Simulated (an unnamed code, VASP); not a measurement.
Ta2N in VASP and in the unnamed code

```xyz
9
Lattice="5.2641 0.0000 0.0000 -2.6321 4.5589 0.0000 0.0000 0.0000 4.8183" Properties=species:S:1:pos:R:3 pbc="T T T"
Ta    1.8498    3.2039    3.6263
Ta   -0.7823    1.3550    3.6263
Ta    1.5646    0.0000    3.6263
Ta    0.7823    1.3550    1.1920
Ta   -1.8498    3.2039    1.1920
Ta    3.6996    0.0000    1.1920
N     2.6321    1.5196    2.4091
N     0.0000    3.0393    2.4091
N     0.0000    0.0000    0.0000
```

Alike in both runs: task single point; functional LDA; k mesh 9 × 9 × 8; occupations gaussian, width 0.15 eV; no spin polarisation.

|  | VASP | unnamed code |
| --- | --- | --- |
| version | VASP 6.6.1 | unnamed code |
| potentials or method | VASP PAW LDA potentials, release 64 (Ta_pv, N), cutoff 520 eV | scalar-relativistic, plane waves, PAW |
| valence electrons in the cell | 81 | 93 |

VASP gave:

| Item | Value |
| --- | --- |
| gap on the k mesh at the Fermi level (eV) | none |
| pressure (GPa) | 16.2 |
| traceless stress, the component that is largest in VASP (GPa) | 0.28 |
| rms of the force components (eV/Å) | 3.190 |

**Question.** Estimate the unnamed code's values.

**Answer.** gap on the k mesh at the Fermi level (eV): none; pressure (GPa): 14.5; traceless stress, the component that is largest in VASP (GPa): 0.24; rms of the force components (eV/Å): 3.156.

LDA's correlation is that of Perdew and Zunger in VASP and of Perdew and Wang (1992) in the unnamed code. Atom by atom the forces differ by 0.035 eV/Å (rms over components). A gap of «none» marks a metal or a gap that the smearing closes. VASP's potentials hold 81 valence electrons a cell and the unnamed code's 93, so a difference there can come from the potentials and not from the codes.

Spin-orbit coupling is off throughout.

How long it took:

|  | VASP | unnamed code |
| --- | --- | --- |
| wall time | not given | 8.5 s |
| run on | 1 core | 4 threads |
| processor | Intel Xeon Platinum 8559C (Emerald Rapids) | AMD EPYC 7R43 (Zen 3) |
| launch command | `mpirun -np 1 vasp_std > vasp.out` | `dft run input.yaml --threads 4 --pin off --max-ram 8192MiB --backend cpu --events-out ev --progress --plain --runs-dir out` |

Each time is that of a single run on a host shared with other jobs, which can slow it. A run may also have computed things that aren't shown. The unnamed code was a development build. These times show the scale of the cost.
